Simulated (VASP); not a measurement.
# BN (P6_3/mmc) in VASP: a series of runs

The runs below take BN through single point, with LDA.

All numbers are computed with VASP 6.6.1; they aren't measurements. Logs are shortened: lines on timing, memory, paths and dates and some standing lists are left out, and cuts for length are marked.

## (1) The cell of the first run

It takes space group P6_3/mmc (No. 194, hexagonal). Conventional cell: a = 2.519 Å, b = 2.519 Å, c = 6.691 Å, α = 90.00°, β = 90.00°, γ = 120.00°. Within 1.9 Å of B (site symmetry -6m2) lie 3 N at 1.45 Å. N (site symmetry -6m2) has 3 B at 1.45 Å within 1.9 Å.

## (2) Single point, LDA

The input, INCAR:

```
PREC = Accurate
ENCUT = 600
EDIFF = 1E-6
ISMEAR = 0
SIGMA = 0.01
LREAL = F
LASPH = T
NELM = 120
ALGO = Normal
ISIF = 2
LWAVE = F
LCHARG = T
GGA = CA
LELF = T
LVHAR = T
NBANDS = 16
GGA_COMPAT = F
```

The input, KPOINTS:

```
Automatic mesh
0
Gamma
  12 12 4
```

The input, POSCAR:

```
BN
1.0
    2.5188875479      0.0000000000      0.0000000000
   -1.2594437740      2.1814202985      0.0000000000
    0.0000000000      0.0000000000      6.6905429829
B N
2 2
Direct
    0.3333333333      0.6666666667      0.2500000000
    0.6666666667      0.3333333333      0.7500000000
    0.3333333333      0.6666666667      0.7500000000
    0.6666666667      0.3333333333      0.2500000000
```

Potentials or basis: VASP PAW LDA potentials, release 64 (B, N).

Run with:

```
$ cat potpaw_LDA.64/B/POTCAR potpaw_LDA.64/N/POTCAR > POTCAR
$ mpirun -np 1 vasp_std > vasp.out
```

OUTCAR:

```text
PREC = Accurate
   ENCUT = 600
   EDIFF = 1E-6
   ISMEAR = 0
   LREAL = F
   LASPH = T
   NELM = 120
   ISIF = 2
   GGA = CA

 ion  position               nearest neighbor table
   1  0.333  0.667  0.250-   4 1.45   4 1.45   4 1.45
   2  0.667  0.333  0.750-   3 1.45   3 1.45   3 1.45
   3  0.333  0.667  0.750-   2 1.45   2 1.45   2 1.45
   4  0.667  0.333  0.250-   1 1.45   1 1.45   1 1.45

  LATTYP: Found a hexagonal cell.
 ALAT       =     2.5188875479
 C/A-ratio  =     2.6561499296

  Lattice vectors:

 A1 = (   2.5188875479,   0.0000000000,   0.0000000000)
 A2 = (  -1.2594437740,   2.1814202985,   0.0000000000)
 A3 = (   0.0000000000,   0.0000000000,   6.6905429829)

Analysis of symmetry for initial positions (statically):
=====================================================================
 Subroutine PRICEL returns:
 Original cell was already a primitive cell.

 Routine SETGRP: Setting up the symmetry group for a
 hexagonal supercell.

 Subroutine GETGRP returns: Found 24 space group operations
 (whereof 12 operations were pure point group operations)
 out of a pool of 24 trial point group operations.

The static configuration has the point symmetry D_3d.
 The point group associated with its full space group is D_6h.

Analysis of symmetry for dynamics (positions and initial velocities):
=====================================================================
 Subroutine PRICEL returns:
 Original cell was already a primitive cell.

 Routine SETGRP: Setting up the symmetry group for a
 hexagonal supercell.

 Subroutine GETGRP returns: Found 24 space group operations
 (whereof 12 operations were pure point group operations)
 out of a pool of 24 trial point group operations.

The dynamic configuration has the point symmetry D_3d.
 The point group associated with its full space group is D_6h.

 Subroutine INISYM returns: Found 24 space group operations
 (whereof 12 operations are pure point group operations),
 and found     1 'primitive' translations

----------------------------------------------------------------------------------------

                                     Primitive cell

  volume of cell :      36.7629

  direct lattice vectors                    reciprocal lattice vectors
     2.518887548  0.000000000  0.000000000     0.397000652  0.229208466  0.000000000
    -1.259443774  2.181420298  0.000000000     0.000000000  0.458416932  0.000000000
     0.000000000  0.000000000  6.690542983     0.000000000  0.000000000  0.149464700

  length of vectors
     2.518887548  2.518887282  6.690542983     0.458416883  0.458416932  0.149464700

  position of ions in fractional coordinates (direct lattice)
     0.333333333  0.666666667  0.250000000
     0.666666667  0.333333333  0.750000000
     0.333333333  0.666666667  0.750000000
     0.666666667  0.333333333  0.250000000

  ion indices of the primitive-cell ions
   primitive index   ion index
                 1           1
                 2           2
                 3           3
                 4           4

----------------------------------------------------------------------------------------

 KPOINTS: Automatic mesh

Automatic generation of k-mesh.
 Grid dimensions read from file:
 generate k-points for:   12   12    4

 Generating k-lattice:

  Cartesian coordinates                     Fractional coordinates (reciprocal lattice)
     0.033083388  0.019100705  0.000000000     0.083333333  0.000000000  0.000000000
     0.000000000  0.038201411  0.000000000     0.000000000  0.083333333  0.000000000
     0.000000000  0.000000000  0.037366175     0.000000000  0.000000000  0.250000000

  Length of vectors
     0.038201407  0.038201411  0.037366175

  Shift w.r.t. Gamma in fractional coordinates (k-lattice)
     0.000000000  0.000000000  0.000000000

 Subroutine IBZKPT returns following result:
 ===========================================

 Found     57 irreducible k-points:

 Following reciprocal coordinates:
            Coordinates               Weight
  0.000000  0.000000  0.000000      1.000000
  0.083333  0.000000  0.000000      6.000000
  0.166667  0.000000  0.000000      6.000000
  0.250000  0.000000  0.000000      6.000000
  0.333333 -0.000000  0.000000      6.000000
  0.416667  0.000000  0.000000      6.000000
[... 16 lines left out ...]
  0.250000  0.000000  0.250000     12.000000
  0.333333 -0.000000  0.250000     12.000000
 [... further k-points ...]
   k-points           NKPTS =     57   k-points in BZ     NKDIM =     57   number of bands    NBANDS=     16
   number of dos      NEDOS =    301   number of ions     NIONS =      4
   total plane-waves  NPLWV =  21600
   dimension x,y,z NGX =    20 NGY =   20 NGZ =   54
   dimension x,y,z NGXF=    40 NGYF=   40 NGZF=  108
   ions per type =               2   2
   NGX,Y,Z   is equivalent  to a cutoff of  13.20, 13.20, 13.42 a.u.
   NGXF,Y,Z  is equivalent  to a cutoff of  26.40, 26.40, 26.84 a.u.
 SYSTEM =  unknown system
   PREC   = accura    normal or accurate (medium, high low for compatibility)
   ISTART =      0    job   : 0-new  1-cont  2-samecut
   ICHARG =      2    charge: 1-file 2-atom 10-const
   ISPIN  =      1    spin polarized calculation?
   LNONCOLLINEAR =      F non collinear calculations
   LSORBIT =      F    spin-orbit coupling
   LASPH  =      T    aspherical Exc in radial PAW
   ENCUT  =  600.0 eV  44.10 Ry    6.64 a.u.   5.03  5.03 13.36*2*pi/ulx,y,z
   NELM   =    120;   NELMIN=  2; NELMDL= -5     # of ELM steps
   EDIFF  = 0.1E-05   stopping-criterion for ELM
   LREAL  =      F    real-space projection
   EDIFFG = 0.1E-04   stopping-criterion for IOM
   NSW    =      0    number of steps for IOM
   IBRION =     -1    ionic relax: 0-MD 1-quasi-New 2-CG
   NFREE  =      0    steps in history (QN), initial steepest desc. (CG)
   ISIF   =      2    stress and relaxation
   ISYM   =      2    0-nonsym 1-usesym 2-fastsym
   POTIM  = 0.5000    time-step for ionic-motion
   TEBEG  =    0.0;   TEEND  =   0.0 temperature during run
   PSTRESS=    0.0 pullay stress
   NELECT =      16.0000    total number of electrons
   NUPDOWN=      -1.0000    fix difference up-down
   EMIN   =  10.00;   EMAX   =-10.00  energy-range for DOS
   EFERMI =   0.00;   METHOD = LEGACY
   ISMEAR =     0;   SIGMA  =   0.01  broadening in eV -4-tet -1-fermi 0-gaus
   EFERMI_NEDOS =   21; number of points for ismear=-14 and -15
   IALGO  =     38    algorithm
   IMIX   =      4    mixing-type and parameters
     AMIX     =   0.40;   BMIX     =  1.00
     AMIX_MAG =   1.60;   BMIX_MAG =  1.00
  volume/ion in A,a.u.               =       9.19        62.02
  Fermi-wavevector in a.u.,A,eV,Ry     =   1.240638  2.344465 20.941843  1.539182
  Thomas-Fermi vector in A             =   2.375070
   LORBIT       =      0    0 simple, 1 ext, 2 COOP (PROOUT), +10 PAW based schemes
   GGA     = CA    functional components
   LHFCALC =     F    Hartree Fock is set to
   AEXX    =    0.0000 exact exchange contribution
   IVDW    =     0    specifies the selected vdW correction
   LEPSILON=     F    determine dielectric tensor
   LRPA    =     F    only Hartree local field effects (RPA)
 non-spin polarized calculation
 Gauss-broadening in eV      SIGMA  =   0.01
  energy-cutoff  :      600.00
  volume of cell :       36.76
 maximum number of plane-waves:      1260
 NGX is ok and might be reduce to    20

 number of electron      16.0000002 magnetization

 Free energy of the ion-electron system (eV)
  ---------------------------------------------------
  ext. energy  EPLUGINS =         0.00000000
  ---------------------------------------------------
  free energy    TOTEN  =       -38.55238065 eV

  energy without entropy =      -38.55238065  energy(sigma->0) =      -38.55238065

 E-fermi :   2.1200     XC(G=0): -10.4366

 val. band max:        2.0070261900   @ k =   0.3333   0.3333   0.5000
 cond. band min:       6.0668656205   @ k =   0.5000   0.0000   0.0000
 fundamental gap:      4.0598394305
 Fermi energy:         2.1200276169

 k-point     1 :       0.0000    0.0000    0.0000
  band No.  band energies     occupation
      1     -15.4698      2.00000
      2     -15.1703      2.00000
      3      -4.2033      2.00000
      4      -2.0522      2.00000
      5       0.6457      2.00000
      6       0.6457      2.00000
[... 8 lines left out ...]
     15      14.0038      0.00000
     16      14.6481      0.00000

 k-point     2 :       0.0833    0.0000    0.0000
  band No.  band energies     occupation
      1     -15.3354      2.00000
      2     -15.0407      2.00000
      3      -4.0180      2.00000
      4      -1.8864      2.00000
      5       0.1020      2.00000
      6       0.1333      2.00000
[... 8 lines left out ...]
     15      14.1632      0.00000
     16      14.4752      0.00000

 k-point     3 :       0.1667    0.0000    0.0000
  band No.  band energies     occupation
      1     -14.9395      2.00000
      2     -14.6592      2.00000
      3      -3.4689      2.00000
      4      -1.3990      2.00000
      5      -1.2808      2.00000
      6      -1.2425      2.00000
[... 8 lines left out ...]
     15      15.5515      0.00000
     16      15.5617      0.00000

 k-point     4 :       0.2500    0.0000    0.0000
  band No.  band energies     occupation
      1     -14.3077      2.00000
      2     -14.0527      2.00000
      3      -3.0434      2.00000
      4      -2.9836      2.00000
      5      -2.5798      2.00000
      6      -0.9579      2.00000
[... 8 lines left out ...]
     15      16.7771      0.00000
     16      17.6650      0.00000
[... 324 lines left out ...]
 k-point    22 :       0.1667    0.0000    0.2500
  band No.  band energies     occupation
      1     -14.9006      2.00000
      2     -14.7025      2.00000
      3      -3.2199      2.00000
      4      -1.7945      2.00000
      5      -1.2687      2.00000
      6      -1.2237      2.00000
[... 8 lines left out ...]
     15      15.4642      0.00000
     16      15.5444      0.00000

 k-point    23 :       0.2500    0.0000    0.2500
  band No.  band energies     occupation
      1     -14.2721      2.00000
      2     -14.0919      2.00000
      3      -3.0506      2.00000
      4      -2.9995      2.00000
      5      -2.3201      2.00000
      6      -0.9636      2.00000
[... 8 lines left out ...]
     15      17.6801      0.00000
     16      17.7596      0.00000

 k-point    24 :       0.3333   -0.0000    0.2500
  band No.  band energies     occupation
      1     -13.4743      2.00000
      2     -13.3229      2.00000
      3      -4.7961      2.00000
      4      -4.7385      2.00000
      5      -1.5688      2.00000
      6      -1.5260      2.00000
[... 8 lines left out ...]
     15      18.3011      0.00000
     16      20.1331      0.00000

 [... further k-points ...]
[... 5 lines left out ...]
  --------------------------------------------------------------------------------------
  -------------------------------------------------------------------------------------
  Total       -2.7756521     -2.7756513     -0.2250773      0.0000000      0.0000000      0.0000000
  in kB     -120.9667787   -120.9667446     -9.8091832      0.0000000      0.0000000      0.0000000
  external PRESSURE =     -83.9142355 kB  Pullay stress =       0.0000000 kB

 VOLUME and BASIS-vectors are now :
 -----------------------------------------------------------------------------
  energy-cutoff  :      600.00
  volume of cell :       36.76
      direct lattice vectors                 reciprocal lattice vectors
     2.518887548  0.000000000  0.000000000     0.397000652  0.229208466  0.000000000
    -1.259443774  2.181420298  0.000000000     0.000000000  0.458416932  0.000000000
     0.000000000  0.000000000  6.690542983     0.000000000  0.000000000  0.149464700

 POSITION                                       TOTAL-FORCE (eV/Angst)
 -----------------------------------------------------------------------------------
     -0.00000      1.45428      1.67264         0.000000      0.000000      0.000000
      1.25944      0.72714      5.01791        -0.000000     -0.000000      0.000000
     -0.00000      1.45428      5.01791         0.000000      0.000000      0.000000
      1.25944      0.72714      1.67264        -0.000000     -0.000000      0.000000
 -----------------------------------------------------------------------------------
    total drift:                                0.000000     -0.000000      0.000000

  FREE ENERGIE OF THE ION-ELECTRON SYSTEM (eV)
  ---------------------------------------------------
  free  energy   TOTEN  =       -38.5523806458 eV

  energy  without entropy=      -38.5523806458  energy(sigma->0) =      -38.55238065
```

Run time: 28 s. Hardware: 1 thread of Intel Xeon (Emerald Rapids), shared host; peak memory 0.15 GiB.

What came out:

```yaml
Free_energy: -38.5524 eV
Pressure: -8.4 GPa
Band_gap_on_the_k_mesh: 4.06 eV (least direct gap 4.45 eV)
```

Caveat: the stress differs along the axes, from -12 to -1 GPa. As with any semilocal functional, this LDA gap is likely too small.

## (3) Single point, LDA

This run uses another cell than the first one, of 8.52 Å³/atom.

The input, INCAR:

```
ALGO     = Normal         # electronic algorithm
EDIFF    = 1E-6           # SCF threshold, eV
ENCUT    = 600            # plane-wave cutoff, eV
GGA_COMPAT= False        
ISIF     = 2              # what is computed and relaxed
ISMEAR   = 0              # smearing method
LASPH    = True           # aspherical terms in the spheres
LCHARG   = False          # write CHGCAR
LREAL    = False          # projectors in reciprocal space
LWAVE    = False          # write WAVECAR
NBANDS   = 16             # bands
NELM     = 120            # most SCF steps
PREC     = Accurate       # precision mode
SIGMA    = 0.01           # smearing width, eV
```

The input, KPOINTS:

```
k-points
0
Gamma
  12 12 4
```

The input, POSCAR:

```
BN
1.0
    2.4558887675      0.0000000000      0.0000000000
   -1.2279443838      2.1268617619      0.0000000000
    0.0000000000      0.0000000000      6.5232087768
B N
2 2
Direct
    0.3333333333      0.6666666667      0.2500000000
    0.6666666667      0.3333333333      0.7500000000
    0.3333333333      0.6666666667      0.7500000000
    0.6666666667      0.3333333333      0.2500000000
```

Potentials or basis: VASP PAW LDA potentials, release 64 (B, N).

Run with:

```
$ cat potpaw_LDA.64/B/POTCAR potpaw_LDA.64/N/POTCAR > POTCAR
$ mpirun -np 1 vasp_std > vasp.out
```

Wall time 39 s (1 thread of Intel Xeon 8481C, shared host); peak memory 0.15 GiB.

The run converged. Its results:

* Free energy: -38.5347 eV
* Pressure: 11.0 GPa
* Band gap on the k mesh: 4.13 eV (least direct gap 4.59 eV)

Stress tensor (GPa, compression positive):
```
16.62  0.00  0.00
 0.00 16.62  0.00
 0.00  0.00 -0.36
```

Levels at points of the mesh, in eV from the valence-band top:
```csv
k point,band 5,band 6,band 7,band 8,band 9,band 10,band 11,band 12
"(0.00, 0.00, 0.00)",-1.27,-1.27,-1.23,-1.23,5.03,10.44,11.91,11.91
"(0.50, 0.00, 0.00)",-4.25,-4.18,-1.59,-0.45,4.13,5.72,10.00,10.56
"(0.00, 0.00, 0.50)",-1.25,-1.25,-1.25,-1.25,7.61,7.61,11.98,11.98
"(0.50, 0.00, 0.50)",-4.21,-4.21,-1.00,-1.00,4.66,4.66,10.52,10.52
```

Caveat: the stress differs along the axes, from -0 to 17 GPa. A k mesh can miss the band edges.

(Continued in part 2 of 2.)
